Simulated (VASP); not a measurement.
Wanted: the native input for a VASP 6.6.1 run.

- Task: single point
- Functional: HSE06
- Potentials or basis: VASP PAW PBE potentials, release 64 (B, As)
- Cutoff: 520 eV
- k mesh: 6 × 6 × 6
- Occupations: gaussian, width 0.01 eV
- Spin: no spin polarisation
- Dipole correction: no
- Grid for exact exchange (PRECFOCK): Normal
- Further INCAR settings: ALGO = Normal; EDIFF = 1e-06; NBANDS = 11
- Share of exact exchange: 0.25
- Screening parameter: 0.2079 1/Å

Crystal: BAs.

```xyz
2
Lattice="-0.0380 2.4017 2.4017 2.4017 -0.0380 2.4017 2.4017 2.4017 -0.0380" Properties=species:S:1:pos:R:3 pbc="T T T"
B    -0.0028   -0.0028   -0.0028
As    1.1941    1.1941    1.1941
```

This cell differs from its parent crystal: epitaxial 111 strain +2.0%.

These files were run (other wordings do the same):

POSCAR

```
BAs
1.0
   -0.0380339445      2.4016710116      2.4016710116
    2.4016710116     -0.0380339445      2.4016710116
    2.4016710116      2.4016710116     -0.0380339445
B As
1 1
Direct
   -0.0005846621     -0.0005846621     -0.0005846621
    0.2505846621      0.2505846621      0.2505846621
```

INCAR.step1

```
SYSTEM = BAs
PREC     = Accurate       ! precision mode
ENCUT    = 520            ! plane-wave cutoff, eV
EDIFF    = 1E-5           ! SCF threshold, eV
ISMEAR   = 0              ! smearing method
SIGMA    = 0.01           ! smearing width, eV
LREAL    = .False.        ! projectors in reciprocal space
LASPH    = .True.         ! aspherical terms in the spheres
NELM     = 60             ! most SCF steps
ALGO     = Normal         ! electronic algorithm
ISIF     = 2              ! what is computed and relaxed
LWAVE    = .True.         ! write WAVECAR
LCHARG   = .False.        ! write CHGCAR
GGA      = PE             ! functional
NBANDS   = 11             ! bands
```

INCAR.step2

```
SYSTEM = BAs
PREC     = Accurate       ! precision mode
ENCUT    = 520            ! plane-wave cutoff, eV
EDIFF    = 1E-6           ! SCF threshold, eV
ISMEAR   = 0              ! smearing method
SIGMA    = 0.01           ! smearing width, eV
LREAL    = .False.        ! projectors in reciprocal space
LASPH    = .True.         ! aspherical terms in the spheres
NELM     = 60             ! most SCF steps
ALGO     = Normal         ! electronic algorithm
ISIF     = 2              ! what is computed and relaxed
LWAVE    = .False.        ! write WAVECAR
LCHARG   = .False.        ! write CHGCAR
GGA      = PE             ! functional
LHFCALC  = .True.         ! exact exchange
HFSCREEN = 0.2079         ! screening, 1/A
PRECFOCK = Normal       
ISTART   = 1            
NBANDS   = 11             ! bands
```

KPOINTS

```
Automatic mesh
0
Gamma
  6 6 6
  0 0 0
```

Potentials or basis: VASP PAW PBE potentials, release 64 (B, As).

Command:

```console
$ cat potpaw_PBE.64/B/POTCAR potpaw_PBE.64/As/POTCAR > POTCAR
$ cp INCAR.step1 INCAR
$ mpirun -np 1 vasp_std > vasp.out
$ cp INCAR.step2 INCAR
$ mpirun -np 1 vasp_std > vasp.out
```

It gave:

```json
{
  "Pressure": "-5.9 GPa",
  "Largest force": "0.009 eV/Å",
  "Band gap on the k mesh": "1.88 eV (least direct gap 3.84 eV)"
}
```

Caveat: the cell differs from its parent crystal (epitaxial 111 strain +2.0%); the cell stands under tension; the PAW data sets were made with another functional, which shifts forces and pressure a little.

Run time: 15 min on 1 thread of Oxide Virtual Turin-like Processor, with other jobs on the host, peak memory 0.24 GiB.
